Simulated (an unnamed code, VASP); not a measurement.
# Two plane-wave programs on BeZnSe2

```
Be Zn Se
1.0
     1.91512    1.10569    6.28158
    -1.91512    1.10569    6.28158
     0.00000   -2.21139    6.28158
Be Zn Se
1 1 2
Direct
  0.99974 0.99974 0.99974
  0.49882 0.49882 0.49882
  0.36951 0.36951 0.36951
  0.88193 0.88193 0.88193
```

Alike in both runs: task single point; functional PBE; k mesh 8 × 8 × 8; non-collinear spin, spin-orbit coupling.

|  | VASP | unnamed code |
| --- | --- | --- |
| version | VASP 6.6.1 | unnamed code |
| potentials or method | VASP PAW PBE potentials, release 64 (Be, Zn, Se) | plane waves, PAW |
| plane-wave cutoff (eV) | 600 | 420 |
| occupations | gaussian, width 0.01 eV | fixed |
| valence electrons in the cell | 26 | 46 |

|  | VASP | unnamed code | unnamed code less VASP |
| --- | --- | --- | --- |
| pressure (GPa) | 1.8 | 1.6 | -0.22 |
| traceless stress, the component that is largest in VASP (GPa) | 0.08 | 0.07 | -0.011 |
| rms of the force components (eV/Å) | 0.067 | 0.062 | -0.0056 |
| net moment per atom (μB) | 0.00 | 0.00 | 0.000 |

Atom by atom the forces differ by 0.006 eV/Å (rms over components). VASP's potentials hold 26 valence electrons a cell and the unnamed code's 46, so a difference there can come from the potentials and not from the codes.

Run times:

- unnamed code: 82 s of wall time on 2 threads of an Arm Neoverse V1, started by `dft run input.yaml --threads 2 --pin off --max-ram 2211MiB --backend cpu --events-out ev --progress --plain --runs-dir out`.

Each time is that of a single run on a shared host, so it is rough. A run may also have computed things that aren't shown. The unnamed code was a development build.
